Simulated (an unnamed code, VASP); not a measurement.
TaSi3: VASP beside the unnamed code

The input INCAR:

```
SYSTEM = TaSi3
ALGO = Normal
EDIFF = 1E-6
EDIFFG = -0.05
ENCUT = 600
GGA = PS
IBRION = 2
ISIF = 3
ISMEAR = 0
LASPH = .TRUE.
LCHARG = .FALSE.
LREAL = .FALSE.
LWAVE = .FALSE.
NELM = 80
NSW = 80
PREC = Accurate
SIGMA = 0.1
```

File KPOINTS:

```
k-points
0
G
  6 6 6
  0 0 0
```

The input POSCAR:

```
TaSi3
1.0
    3.3895332239      0.0000000000      0.0000000000
    0.0000000000      3.3895332239      0.0000000000
    0.0000000000      0.0000000000      3.3895332239
Ta Si
1 3
Direct
    0.5000000000      0.5000000000      0.5000000000
    0.5000000000      0.0000000000      0.0000000000
    0.0000000000      0.5000000000      0.0000000000
    0.0000000000      0.0000000000      0.5000000000
```

Input for the unnamed code:

```yaml
crystal:
  lattice:
    - [3.3895332239, 0.0, 0.0]
    - [0.0, 3.3895332239, 0.0]
    - [0.0, 0.0, 3.3895332239]
  atoms:
    - { symbol: Ta, position: [0.5, 0.5, 0.5] }
    - { symbol: Si, position: [0.5, 0.0, 0.0] }
    - { symbol: Si, position: [0.0, 0.5, 0.0] }
    - { symbol: Si, position: [0.0, 0.0, 0.5] }
basis:
  ecutwfc: 420
kpoints:
  mp_grid: { grid: [6, 6, 6] }
hamiltonian:
  xc: pbesol
scf:
  occupations: { method: gaussian, width: 0.1 }
output:
  forces: true
  stress: true
  eigenvalues: true
relax:
  adjacent_minimum: "off"
  f_tol: 0.05
  max_steps: 60
  cell: { stress_tol: 0.5 }
```

Alike in both runs: task relaxation of cell and atoms; functional PBEsol; k mesh 6 × 6 × 6; occupations gaussian, width 0.1 eV; no spin polarisation.

```csv
,VASP,unnamed code
version,VASP 6.6.1,unnamed code
potentials or method,"VASP PAW PBE potentials, release 64 (Ta_pv, Si)","scalar-relativistic, plane waves, PAW"
plane-wave cutoff (eV),600,420
valence electrons in the cell,23,25
```

```tsv
	VASP	unnamed code	unnamed code less VASP
gap on the k mesh at the Fermi level, each at its own relaxed structure (eV)	none	none	-
relaxed volume (Å³/atom)	14.38	14.32	-0.066
relaxed length of the cell vector where the two differ most in proportion (Å)	3.860	3.854	-0.0059
```

VASP's potentials were made for PBE, not for PBEsol. A gap of «none» marks a metal or a gap that the smearing closes. VASP's potentials hold 23 valence electrons a cell and the unnamed code's 25, so a difference there can come from the potentials and not from the codes.

Neither program's run includes spin-orbit coupling. Noted on VASP's run: the volume moved by over 15 %.

Run times:

|  | VASP | unnamed code |
| --- | --- | --- |
| wall time | not given | 6.4 s |
| run on | 1 core | 1 thread |
| processor | Intel Xeon Platinum 8488C (Sapphire Rapids) | Arm Neoverse V2 |
| launch command | `mpirun -np 1 vasp_std > vasp.out` | `dft run input.yaml --threads 1 --pin off --max-ram 2560MiB --backend cpu --events-out ev --progress --plain --runs-dir out` |

Each time is that of a single run on a shared host, so it is rough. The unnamed code's time covers its whole relaxation, of 7 steps. The unnamed code was a development build. These times show the scale of the cost.
